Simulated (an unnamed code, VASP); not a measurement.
BN in VASP and in the unnamed code

POSCAR

```
BN
1.0
    0.0000000000      1.8130010000      1.8130010000
    1.8130010000      0.0000000000      1.8130010000
    1.8130010000      1.8130010000      0.0000000000
B N
1 1
Direct
    0.0000000000      0.0000000000      0.0000000000
    0.7619418771      0.7460193743      0.7460193743
```

The input INCAR.step1:

```
SYSTEM = BN
  ALGO = Normal
  EDIFF = 1E-5
  ENCUT = 1460
  GGA = PE
  GGA_COMPAT = .FALSE.
  ISMEAR = 0
  LASPH = .TRUE.
  LCHARG = .FALSE.
  LREAL = .FALSE.
  LWAVE = .TRUE.
  NBANDS = 11
  NELM = 120
  PREC = Accurate
  SIGMA = 0.05
```

The input INCAR.step2:

```
SYSTEM = BN
  ALGO = Normal
  EDIFF = 1E-6
  ENCUT = 1460
  GGA_COMPAT = .FALSE.
  ISIF = 2
  ISMEAR = 0
  ISTART = 1
  LASPH = .TRUE.
  LCHARG = .FALSE.
  LMIXTAU = .TRUE.
  LREAL = .FALSE.
  LWAVE = .FALSE.
  METAGGA = R2SCAN
  NBANDS = 11
  NELM = 120
  PREC = Accurate
  SIGMA = 0.05
```

KPOINTS

```
k-points
0
G
  12 12 12
  0 0 0
```

Input for the unnamed code:

```yaml
crystal:
  lattice:
    - [0.0, 1.813001, 1.813001]
    - [1.813001, 0.0, 1.813001]
    - [1.813001, 1.813001, 0.0]
  atoms:
    - { symbol: B, position: [0.0, 0.0, 0.0] }
    - { symbol: "N", position: [0.7619418771, 0.7460193743, 0.7460193743] }
basis:
  ecutwfc: 500
kpoints:
  mp_grid: { grid: [12, 12, 12] }
hamiltonian:
  xc: r2scan
scf:
  occupations: { method: gaussian, width: 0.05 }
output:
  forces: true
  stress: true
  eigenvalues: true
  write_density: true
  write_potential: true
  elf: true
  volumetric_format: npy
```

Change from the starting cell: all N atoms moved -0.025 Å, as atom 2 towards its neighbour atom 1 (B) at 1.570 Å.

Alike in both runs: task single point; functional r2SCAN; k mesh 12 × 12 × 12; occupations gaussian, width 0.05 eV; no spin polarisation.

```csv
,VASP,unnamed code
version,VASP 6.6.1,unnamed code
potentials or method,"VASP PAW PBE potentials, release 64 (B_h, N_h)","scalar-relativistic, plane waves, PAW"
plane-wave cutoff (eV),1460,500
valence electrons in the cell,8,8
```

|  | VASP | unnamed code | unnamed code less VASP |
| --- | --- | --- | --- |
| gap on the k mesh at the Fermi level (eV) | 4.72 | 4.72 | +0.005 |
| least direct gap on the mesh (eV) | 9.05 | 9.07 | +0.015 |
| pressure (GPa) | -5.4 | -5.0 | +0.44 |
| traceless stress, the component that is largest in VASP (GPa) | -0.10 | -0.10 | -0.002 |
| rms of the force components (eV/Å) | 0.322 | 0.322 | -0.0006 |

VASP's potentials were made for PBE, not for r2SCAN. Atom by atom the forces differ by 0.001 eV/Å (rms over components).

Time and hardware:

- unnamed code: 1.8 s of wall time on 1 thread of an AMD EPYC 9R45 (Zen 5), started by `dft run input.yaml --threads 1 --pin off --max-ram 2560MiB --backend cpu --events-out ev --progress --plain --runs-dir out`.

Each run was timed once on a shared host, so it is rough. A time includes anything else that the run computed. The unnamed code was a development build.
